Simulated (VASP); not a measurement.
# I (C2/m) in VASP: single point with LDA

Aim: the single point of I with LDA.

Program: VASP 6.6.1. These are calculated values, not measurements. Logs are shortened: lines on timing, memory, paths and dates and some standing lists are left out, and cuts for length are marked.

### 1 The cell of the first run

It takes space group C2/m (No. 12, monoclinic). Conventional cell: a = 5.077 Å, b = 7.413 Å, c = 2.880 Å, α = 90.00°, β = 124.24°, γ = 90.00°. I (site symmetry 2/m) has 2 I at 2.88 Å within 3.8 Å.

### 2 Single point, LDA

Contents of POSCAR:

```
I
1.0
    2.5383465792     -3.7066249365      0.0000000000
    2.5383465792      3.7066249365      0.0000000000
   -1.6208748370      0.0000000000      2.3810977968
I
1
Direct
    0.5000000000      0.5000000000      0.5000000000
```

Contents of INCAR.step1:

```
PREC = Accurate
ENCUT = 520
EDIFF = 1E-7
ISMEAR = -1
SIGMA = 0.05
LREAL = False
LASPH = True
NELM = 80
ALGO = Normal
ISIF = 2
LWAVE = False
LCHARG = True
GGA = CA
NBANDS = 10
```

Contents of KPOINTS.step1:

```
Automatic mesh
0
Gamma
  4 4 6
```

Contents of INCAR.step2:

```
PREC = Accurate
ENCUT = 520
EDIFF = 1E-7
ISMEAR = -5
SIGMA = 0.05
LREAL = False
LASPH = True
NELM = 80
ALGO = Normal
ISIF = 2
LWAVE = False
LCHARG = False
GGA = CA
LORBIT = 10
NBANDS = 10
NEDOS = 2001
ICHARG = 11
```

Contents of KPOINTS.step2:

```
Automatic mesh
0
Gamma
  6 6 9
```

Potentials or basis: VASP PAW LDA potentials, release 64 (I).

The run is started by

```console
$ cat potpaw_LDA.64/I/POTCAR > POTCAR
$ cp INCAR.step1 INCAR
$ cp KPOINTS.step1 KPOINTS
$ mpirun -np 1 vasp_std > vasp.out
$ cp INCAR.step2 INCAR
$ cp KPOINTS.step2 KPOINTS
$ mpirun -np 1 vasp_std > vasp.out
```

OUTCAR:

```text
PREC = Accurate
   ENCUT = 520
   EDIFF = 1E-7
   ISMEAR = -5
   LREAL = False
   LASPH = True
   NELM = 80
   ISIF = 2
   GGA = CA
   LORBIT = 10
   ICHARG = 11

 ion  position               nearest neighbor table
   1  0.500  0.500  0.500-

  LATTYP: Found a base centered monoclinic cell.
 ALAT       =     5.0766931584
 B/A-ratio  =     1.4602517114
 C/A-ratio  =     0.5673826054
 COS(beta)  =    -0.5627202553

  Lattice vectors:

 A1 = (   2.5383465792,  -3.7066249365,   0.0000000000)
 A2 = (   2.5383465792,   3.7066249365,   0.0000000000)
 A3 = (  -1.6208748370,   0.0000000000,   2.3810977968)

Analysis of symmetry for initial positions (statically):
=====================================================================
 Subroutine PRICEL returns:
 Original cell was already a primitive cell.

 Routine SETGRP: Setting up the symmetry group for a
 base centered monoclinic supercell.

 Subroutine GETGRP returns: Found  4 space group operations
 (whereof  4 operations were pure point group operations)
 out of a pool of  4 trial point group operations.

The static configuration has the point symmetry C_2h.

Analysis of symmetry for dynamics (positions and initial velocities):
=====================================================================
 Subroutine PRICEL returns:
 Original cell was already a primitive cell.

 Routine SETGRP: Setting up the symmetry group for a
 base centered monoclinic supercell.

 Subroutine GETGRP returns: Found  4 space group operations
 (whereof  4 operations were pure point group operations)
 out of a pool of  4 trial point group operations.

The dynamic configuration has the point symmetry C_2h.

 Subroutine INISYM returns: Found  4 space group operations
 (whereof  4 operations are pure point group operations),
 and found     1 'primitive' translations

----------------------------------------------------------------------------------------

                                     Primitive cell

  volume of cell :      44.8061

  direct lattice vectors                    reciprocal lattice vectors
     2.538346579 -3.706624936  0.000000000     0.196978618 -0.134893605  0.134088438
     2.538346579  3.706624936  0.000000000     0.196978618  0.134893605  0.134088438
    -1.620874837  0.000000000  2.381097797     0.000000000  0.000000000  0.419974350

  length of vectors
     4.492468339  4.492468339  2.880427391     0.273818498  0.273818498  0.419974350

  position of ions in fractional coordinates (direct lattice)
     0.500000000  0.500000000  0.500000000

  ion indices of the primitive-cell ions
   primitive index   ion index
                 1           1

----------------------------------------------------------------------------------------

 KPOINTS: Automatic mesh

Automatic generation of k-mesh.
 Grid dimensions read from file:
 generate k-points for:    6    6    9

 Generating k-lattice:

  Cartesian coordinates                     Fractional coordinates (reciprocal lattice)
     0.032829770 -0.022482267  0.022348073     0.166666667 -0.000000000  0.000000000
     0.032829770  0.022482267  0.022348073    -0.000000000  0.166666667  0.000000000
     0.000000000  0.000000000  0.046663817     0.000000000  0.000000000  0.111111111

  Length of vectors
     0.045636416  0.045636416  0.046663817

  Shift w.r.t. Gamma in fractional coordinates (k-lattice)
     0.000000000  0.000000000  0.000000000

 TETIRR: Found    489 inequivalent tetrahedra from     1944

 Subroutine IBZKPT returns following result:
 ===========================================

 Found     97 irreducible k-points:

 Following reciprocal coordinates:
            Coordinates               Weight
  0.000000  0.000000  0.000000      1.000000
  0.166667 -0.000000  0.000000      4.000000
  0.333333  0.000000  0.000000      4.000000
  0.500000 -0.000000 -0.000000      2.000000
  0.166667  0.166667  0.000000      2.000000
  0.333333  0.166667  0.000000      4.000000
[... 16 lines left out ...]
 -0.333333  0.166667  0.111111      4.000000
 -0.166667  0.166667  0.111111      4.000000
 [... further k-points ...]
   k-points           NKPTS =     97   k-points in BZ     NKDIM =     97   number of bands    NBANDS=     10
   number of dos      NEDOS =   2001   number of ions     NIONS =      1
   total plane-waves  NPLWV =  31104
   dimension x,y,z NGX =    36 NGY =   36 NGZ =   24
   dimension x,y,z NGXF=    72 NGYF=   72 NGZF=   48
   ions per type =               1
   NGX,Y,Z   is equivalent  to a cutoff of  13.32, 13.32, 13.85 a.u.
   NGXF,Y,Z  is equivalent  to a cutoff of  26.64, 26.64, 27.70 a.u.
 SYSTEM =  unknown system
   PREC   = accura    normal or accurate (medium, high low for compatibility)
   ISTART =      0    job   : 0-new  1-cont  2-samecut
   ICHARG =     11    charge: 1-file 2-atom 10-const
   ISPIN  =      1    spin polarized calculation?
   LNONCOLLINEAR =      F non collinear calculations
   LSORBIT =      F    spin-orbit coupling
   LASPH  =      T    aspherical Exc in radial PAW
   ENCUT  =  520.0 eV  38.22 Ry    6.18 a.u.   8.35  8.35  5.36*2*pi/ulx,y,z
   NELM   =     80;   NELMIN=  2; NELMDL=  0     # of ELM steps
   EDIFF  = 0.1E-06   stopping-criterion for ELM
   LREAL  =      F    real-space projection
   EDIFFG = 0.1E-05   stopping-criterion for IOM
   NSW    =      0    number of steps for IOM
   IBRION =     -1    ionic relax: 0-MD 1-quasi-New 2-CG
   NFREE  =      0    steps in history (QN), initial steepest desc. (CG)
   ISIF   =      2    stress and relaxation
   ISYM   =      2    0-nonsym 1-usesym 2-fastsym
   POTIM  = 0.5000    time-step for ionic-motion
   TEBEG  =    0.0;   TEEND  =   0.0 temperature during run
   PSTRESS=    0.0 pullay stress
   NELECT =       7.0000    total number of electrons
   NUPDOWN=      -1.0000    fix difference up-down
   EMIN   =  10.00;   EMAX   =-10.00  energy-range for DOS
   EFERMI =   0.00;   METHOD = LEGACY
   ISMEAR =    -5;   SIGMA  =   0.05  broadening in eV -4-tet -1-fermi 0-gaus
   EFERMI_NEDOS =   21; number of points for ismear=-14 and -15
   IALGO  =     38    algorithm
   IMIX   =      4    mixing-type and parameters
     AMIX     =   0.40;   BMIX     =  1.00
     AMIX_MAG =   1.60;   BMIX_MAG =  1.00
  volume/ion in A,a.u.               =      44.81       302.37
  Fermi-wavevector in a.u.,A,eV,Ry     =   0.881716  1.666201 10.577477  0.777423
  Thomas-Fermi vector in A             =   2.002249
   LORBIT       =     10    0 simple, 1 ext, 2 COOP (PROOUT), +10 PAW based schemes
   GGA     = CA    functional components
   LHFCALC =     F    Hartree Fock is set to
   AEXX    =    0.0000 exact exchange contribution
   IVDW    =     0    specifies the selected vdW correction
   LEPSILON=     F    determine dielectric tensor
   LRPA    =     F    only Hartree local field effects (RPA)
 non-spin polarized calculation
 Fermi weights with tetrahedron method with Bloechl corrections
  energy-cutoff  :      520.00
  volume of cell :       44.81
 maximum number of plane-waves:      1223
 NGX is ok and might be reduce to    36

 number of electron       7.0000000 magnetization

 Free energy of the ion-electron system (eV)
  ---------------------------------------------------
  ext. energy  EPLUGINS =         0.00000000
  ---------------------------------------------------
  free energy    TOTEN  =        -1.89810418 eV

  energy without entropy =       -1.89810418  energy(sigma->0) =       -1.89810418

 E-fermi :   1.7905     XC(G=0):  -8.1441

 val. band max:        1.8594482347   @ k =  -0.1667  -0.1667   0.3333
 cond. band min:       1.8281799577   @ k =  -0.1667   0.5000   0.4444
 fundamental gap:     -0.0312682770
 Fermi energy:         1.7904627575

 k-point     1 :       0.0000    0.0000    0.0000
  band No.  band energies     occupation
      1     -11.6797      2.00000
      2       0.4265      2.00000
      3       0.4762      2.00000
      4       5.8046      0.00000
      5       6.0275      0.00000
      6       9.7303      0.00000
      7      10.0176      0.00000
      8      12.4280      0.00000
      9      12.6432      0.00000
     10      17.6214      0.00000

 k-point     2 :       0.1667   -0.0000    0.0000
  band No.  band energies     occupation
      1     -11.6130      2.00000
      2      -0.2082      2.00000
      3       0.3028      2.00000
      4       5.8081      0.00000
      5       6.9359      0.00000
      6       9.1016      0.00000
      7      10.4900      0.00000
      8      12.6416      0.00000
      9      14.3818      0.00000
     10      17.8717      0.00000

 k-point     3 :       0.3333    0.0000    0.0000
  band No.  band energies     occupation
      1     -11.4726      2.00000
      2      -1.2222      2.00000
      3       0.0561      2.00000
      4       5.8155      0.00000
      5       7.1435      0.00000
      6      10.2926      0.00000
      7      12.3744      0.00000
      8      12.6378      0.00000
      9      17.7472      0.00000
     10      17.9266      0.00000

 k-point     4 :       0.5000   -0.0000   -0.0000
  band No.  band energies     occupation
      1     -11.3986      2.00000
      2      -1.6438      2.00000
      3      -0.0572      2.00000
      4       5.8193      0.00000
      5       6.8710      0.00000
      6      12.3196      0.00000
      7      12.3652      0.00000
      8      14.7160      0.00000
      9      15.6027      0.00000
     10      16.6111      0.00000

 k-point     5 :       0.1667    0.1667    0.0000
  band No.  band energies     occupation
      1     -11.5056      2.00000
      2      -0.9385      2.00000
      3       0.0036      2.00000
      4       5.8401      0.00000
      5       8.1147      0.00000
      6       8.4783      0.00000
      7      12.1337      0.00000
      8      12.8125      0.00000
      9      16.9193      0.00000
     10      17.9757      0.00000

 k-point     6 :       0.3333    0.1667    0.0000
  band No.  band energies     occupation
      1     -11.3990      2.00000
      2      -1.4533      2.00000
      3      -0.3798      2.00000
      4       5.8192      0.00000
      5       7.8666      0.00000
      6      10.3544      0.00000
      7      12.4972      0.00000
      8      14.5586      0.00000
      9      15.7724      0.00000
     10      17.9892      0.00000
[... 183 lines left out ...]
 k-point    21 :       0.3333    0.1667    0.1111
  band No.  band energies     occupation
      1     -11.1756      2.00000
      2      -1.1991      2.00000
      3      -0.4810      2.00000
      4       4.0259     -0.11390
      5       8.6074      0.00000
      6      10.8090      0.00000
      7      13.0649      0.00000
      8      14.4358      0.00000
      9      15.2767      0.00000
     10      16.1893      0.00000

 k-point    22 :       0.5000    0.1667    0.1111
  band No.  band energies     occupation
      1     -11.2393      2.00000
      2      -0.9983      2.00000
      3      -0.1807      2.00000
      4       3.9500     -0.10317
      5       8.8160      0.00000
      6       9.2344      0.00000
      7      13.8365      0.00000
      8      14.0653      0.00000
      9      15.3954      0.00000
     10      16.3589      0.00000

 k-point    23 :      -0.3333    0.1667    0.1111
  band No.  band energies     occupation
      1     -11.3484      2.00000
      2      -0.5555      2.00000
      3       0.3881      2.00000
      4       3.9463     -0.10213
      5       7.6128      0.00000
      6       9.2986      0.00000
      7      11.7370      0.00000
      8      14.2368      0.00000
      9      15.4253      0.00000
     10      16.0650      0.00000

 k-point    24 :      -0.1667    0.1667    0.1111
  band No.  band energies     occupation
      1     -11.3948      2.00000
      2      -0.1477      2.00000
      3       0.4343      2.00000
      4       4.0182     -0.11201
      5       7.4135      0.00000
      6       9.0516      0.00000
      7      11.0690      0.00000
      8      14.3563      0.00000
      9      14.8813      0.00000
     10      15.0438      0.00000

 [... further k-points ...]

------------------------ aborting loop because EDIFF is reached ----------------------------------------

  FORCE on cell =-STRESS in cart. coord.  units (eV):
  Direction    XX          YY          ZZ          XY          YZ          ZX
  --------------------------------------------------------------------------------------
  -------------------------------------------------------------------------------------
  Total        0.0471495      0.3127360     -0.4726365      0.0000000      0.0000000      0.6925680
  in kB        1.6859734     11.1828282    -16.9005593      0.0000000      0.0000000     24.7648788
  external PRESSURE =      -1.3439192 kB  Pullay stress =       0.0000000 kB

 VOLUME and BASIS-vectors are now :
 -----------------------------------------------------------------------------
  energy-cutoff  :      520.00
  volume of cell :       44.81
      direct lattice vectors                 reciprocal lattice vectors
     2.538346579 -3.706624936  0.000000000     0.196978618 -0.134893605  0.134088438
     2.538346579  3.706624936  0.000000000     0.196978618  0.134893605  0.134088438
    -1.620874837  0.000000000  2.381097797     0.000000000  0.000000000  0.419974350

 POSITION                                       TOTAL-FORCE (eV/Angst)
 -----------------------------------------------------------------------------------
      1.72791      0.00000      1.19055        -0.000000     -0.000000      0.000000
 -----------------------------------------------------------------------------------
    total drift:                                0.000000      0.000000      0.000000

  FREE ENERGIE OF THE ION-ELECTRON SYSTEM (eV)
  ---------------------------------------------------
  free  energy   TOTEN  =        -1.8981041801 eV

  energy  without entropy=       -1.8981041801  energy(sigma->0) =       -1.89810418

 total charge

# of ion       s       p       d       tot
------------------------------------------
    1        1.547   2.635   0.033   4.215
```

It took 24 s on 1 thread of Intel Xeon Platinum 8488C (Sapphire Rapids), shared host; peak memory 0.17 GiB.

Results:

- Valence electrons inside the program's atomic spheres: I 4.21

Levels at points of the mesh, in eV from the Fermi level:
```
           k point  band 1  band 2  band 3  band 4  band 5  band 6  band 7  band 8  band 9
(0.00, 0.00, 0.00)  -13.47   -1.36   -1.31    4.01    4.24    7.94    8.23   10.64   10.85
(0.50, 0.00, 0.00)  -13.19   -3.43   -1.85    4.03    5.08   10.53   10.57   12.93   13.81
(0.50, 0.50, 0.00)  -13.21   -3.39   -1.76    3.82    5.14   10.00   10.42   12.87   13.92
```

Caveat: the k points lie up to 0.44 Å⁻¹ apart; spin-orbit coupling is left out, which moves the levels of the heavy elements; an odd number of electrons without spin polarisation forces a metal; a magnetic or distorted state may lie lower.
